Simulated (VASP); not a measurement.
# Na4TlP2 (P1) in VASP: single point with PBE

Aim: the single point of Na4TlP2 with PBE.

Everything below comes from runs of VASP 6.6.1. Logs are shortened: lines on timing, memory, paths and dates and some standing lists are left out, and cuts for length are marked.

## 1. The cell of the first run

The typed cell holds 7 atoms: a = 5.013 Å, b = 5.014 Å, c = 8.973 Å, α = 106.22°, β = 90.01°, γ = 120.01°.

## 2. Single point, PBE

Input file POSCAR:

```
Na4TlP2
1.0
    5.0125556200     -0.0007541200     -0.0008592700
   -2.5069302700      4.3423925700      0.0000821200
   -0.0010195100     -2.8953536800      8.4935443400
Na Tl P
4 1 2
Direct
    0.2202860000      0.4501130000      0.6197330000
    0.7690030000      0.6296130000      0.4076300000
    0.3596470000      0.7991800000      0.2320080000
    0.5676590000      0.0955260000      0.7887420000
    0.9485850000      0.0044690000      0.9870570000
    0.1167770000      0.2444310000      0.2967320000
    0.8793840000      0.8160120000      0.7536010000
```

Input file INCAR.step1:

```
PREC = Accurate
ENCUT = 400
EDIFF = 1E-6
ISMEAR = -1
SIGMA = 0.0227
LREAL = F
LASPH = T
NELM = 120
ALGO = Normal
ISIF = 2
LWAVE = F
LCHARG = T
GGA = PE
NBANDS = 34
GGA_COMPAT = F
NEDOS = 2001
LORBIT = 11
```

Input file KPOINTS.step1:

```
Automatic mesh
0
Gamma
  4 5 2
  0 0.5 0.5
```

Input file INCAR.step2:

```
PREC = Accurate
ENCUT = 400
EDIFF = 1E-6
ISMEAR = -5
SIGMA = 0.0227
LREAL = F
LASPH = T
NELM = 120
ALGO = Normal
ISIF = 2
LWAVE = F
LCHARG = F
GGA = PE
LORBIT = 11
NBANDS = 34
NEDOS = 1001
ICHARG = 11
GGA_COMPAT = F
```

Input file KPOINTS.step2:

```
Automatic mesh
0
Gamma
  6 8 3
```

Potentials or basis: VASP PAW PBE potentials, release 64 (Na_pv, Tl_d, P).

Started as:

```bash
$ cat potpaw_PBE.64/Na_pv/POTCAR potpaw_PBE.64/Tl_d/POTCAR potpaw_PBE.64/P/POTCAR > POTCAR
$ cp INCAR.step1 INCAR
$ cp KPOINTS.step1 KPOINTS
$ mpirun -np 1 vasp_std > vasp.out
$ cp INCAR.step2 INCAR
$ cp KPOINTS.step2 KPOINTS
$ mpirun -np 1 vasp_std > vasp.out
```

OUTCAR:

```text
PREC = Accurate
   ENCUT = 400
   EDIFF = 1E-6
   ISMEAR = -5
   LREAL = F
   LASPH = T
   NELM = 120
   ISIF = 2
   GGA = PE
   LORBIT = 11
   ICHARG = 11

 ion  position               nearest neighbor table
   1  0.220  0.450  0.620-   4 2.72   6 2.74
   2  0.769  0.630  0.408-   6 2.83
   3  0.360  0.799  0.232-   6 2.66   5 3.44
   4  0.568  0.096  0.789-   7 2.54   1 2.72   5 2.89
   5  0.949  0.004  0.987-   7 1.99   6 2.65   4 2.89   3 3.44
   6  0.117  0.244  0.297-   5 2.65   3 2.66   1 2.74   2 2.83
   7  0.879  0.816  0.754-   5 1.99   4 2.54

  LATTYP: Found a base centered monoclinic cell.
 ALAT       =    36.9310571658
 B/A-ratio  =     0.1357688569
 C/A-ratio  =     0.2783448295
 COS(beta)  =    -0.9809575391

  Lattice vectors:

 A1 = (   5.0145946400,   5.7899532400, -16.9879479500)
 A2 = (   7.5215249100,   1.4475606700, -16.9880300700)
 A3 = (  -5.0135751300,  -2.8945995600,   8.4944036100)

Analysis of symmetry for initial positions (statically):
=====================================================================
 Subroutine PRICEL returns:
 Original cell was already a primitive cell.

 Routine SETGRP: Setting up the symmetry group for a
 base centered monoclinic supercell.

 Subroutine GETGRP returns: Found  1 space group operations
 (whereof  1 operations were pure point group operations)
 out of a pool of  4 trial point group operations.

The static configuration has the point symmetry C_1 .

Analysis of symmetry for dynamics (positions and initial velocities):
=====================================================================
 Subroutine PRICEL returns:
 Original cell was already a primitive cell.

 Routine SETGRP: Setting up the symmetry group for a
 base centered monoclinic supercell.

 Subroutine GETGRP returns: Found  1 space group operations
 (whereof  1 operations were pure point group operations)
 out of a pool of  4 trial point group operations.

The dynamic configuration has the point symmetry C_1 .

 Subroutine INISYM returns: Found  1 space group operations
 (whereof  1 operations are pure point group operations),
 and found     1 'primitive' translations

----------------------------------------------------------------------------------------

                                     Primitive cell
[... 116 lines left out ...]
   EMIN   =  10.00;   EMAX   =-10.00  energy-range for DOS
   EFERMI =   0.00;   METHOD = LEGACY
   ISMEAR =    -5;   SIGMA  =   0.02  broadening in eV -4-tet -1-fermi 0-gaus
   EFERMI_NEDOS =   21; number of points for ismear=-14 and -15
   IALGO  =     38    algorithm
   IMIX   =      4    mixing-type and parameters
     AMIX     =   0.40;   BMIX     =  1.00
     AMIX_MAG =   1.60;   BMIX_MAG =  1.00
  volume/ion in A,a.u.               =      26.41       178.21
  Fermi-wavevector in a.u.,A,eV,Ry     =   1.065751  2.013977 15.453834  1.135825
  Thomas-Fermi vector in A             =   2.201313
   LORBIT       =     11    0 simple, 1 ext, 2 COOP (PROOUT), +10 PAW based schemes
   GGA     = PE    functional components
   LHFCALC =     F    Hartree Fock is set to
   AEXX    =    0.0000 exact exchange contribution
   IVDW    =     0    specifies the selected vdW correction
   LEPSILON=     F    determine dielectric tensor
   LRPA    =     F    only Hartree local field effects (RPA)
 non-spin polarized calculation
 Fermi weights with tetrahedron method with Bloechl corrections
  energy-cutoff  :      400.00
  volume of cell :      184.85
 maximum number of plane-waves:      3372
 NGX is ok and might be reduce to    36

 number of electron      50.9999992 magnetization

 Free energy of the ion-electron system (eV)
  ---------------------------------------------------
  ext. energy  EPLUGINS =         0.00000000
  ---------------------------------------------------
  free energy    TOTEN  =       -16.91625258 eV

  energy without entropy =      -16.91625258  energy(sigma->0) =      -16.91625258

 E-fermi :   3.1198     XC(G=0):  -7.9484

 val. band max:        3.1277671517   @ k =   0.5000  -0.2500   0.3333
 cond. band min:       3.0715949336   @ k =  -0.1667  -0.2500   0.3333
 fundamental gap:     -0.0561722181
 Fermi energy:         3.1198408796

 k-point     1 :       0.0000    0.0000    0.0000
  band No.  band energies     occupation
      1     -22.3287      2.00000
      2     -22.2785      2.00000
      3     -22.2414      2.00000
      4     -22.0981      2.00000
      5     -22.0927      2.00000
      6     -22.0661      2.00000
[... 877 lines left out ...]
     33       7.6269      0.00000
     34       7.8695      0.00000

 [... further k-points ...]

------------------------ aborting loop because EDIFF is reached ----------------------------------------

  FORCE on cell =-STRESS in cart. coord.  units (eV):
  Direction    XX          YY          ZZ          XY          YZ          ZX
  --------------------------------------------------------------------------------------
  -------------------------------------------------------------------------------------
  Total        1.5973595      1.4927790     21.6834295     -0.8419733      1.6060519     -1.0688255
  in kB       13.8447654     12.9383368    187.9363956     -7.2976198     13.9201047     -9.2638116
  external PRESSURE =      71.5731660 kB  Pullay stress =       0.0000000 kB

 VOLUME and BASIS-vectors are now :
 -----------------------------------------------------------------------------
  energy-cutoff  :      400.00
  volume of cell :      184.85
      direct lattice vectors                 reciprocal lattice vectors
     5.012555620 -0.000754120 -0.000859270     0.199523098  0.115187022  0.039289909
    -2.506930270  4.342392570  0.000082120     0.000048109  0.230314082  0.078511484
    -0.001019510 -2.895353680  8.493544340     0.000020185  0.000009426  0.117739694

 POSITION                                       TOTAL-FORCE (eV/Angst)
 -----------------------------------------------------------------------------------
     -0.02484      0.16006      5.26358        -0.200435     -0.615457     -0.020676
      2.27586      1.55321      3.46161         0.348669      0.038523     -0.237364
     -0.20097      2.79834      1.97033         0.037680      0.750290     -0.158346
      2.60514     -1.86930      6.69874        -1.296051      1.217149      0.110325
      4.74263     -2.83919      8.38280        -0.180337      0.582709     12.357393
     -0.02772      0.20218      2.52023        -0.394762     -0.779041     -0.750039
      2.36151      1.36084      6.40005         1.685236     -1.194174    -11.301292
 -----------------------------------------------------------------------------------
    total drift:                                0.003868      0.000341      0.006705

  FREE ENERGIE OF THE ION-ELECTRON SYSTEM (eV)
  ---------------------------------------------------
  free  energy   TOTEN  =       -16.9162525806 eV

  energy  without entropy=      -16.9162525806  energy(sigma->0) =      -16.91625258

 total charge

# of ion       s       p       d       tot
------------------------------------------
    1        0.078   5.983   0.000   6.061
    2        0.074   5.982   0.000   6.056
    3        0.076   5.988   0.000   6.064
    4        0.082   6.000   0.000   6.082
    5        1.126   0.842   9.669  11.637
    6        1.050   1.417   0.000   2.467
    7        1.060   1.579   0.000   2.639
--------------------------------------------------
tot          3.546  27.790   9.669  41.006
```

It took 4.7 min on 1 thread of Intel Xeon 8481C, shared host; peak memory 0.43 GiB.

Results:

| Property | Result |
| --- | --- |
| Valence electrons inside the program's atomic spheres | Na 6.06, 6.08 (each value once); Tl 11.64; P 2.47, 2.64 |

Caveat: the k points lie up to 0.37 Å⁻¹ apart; spin-orbit coupling is left out, which moves the levels of the heavy elements.
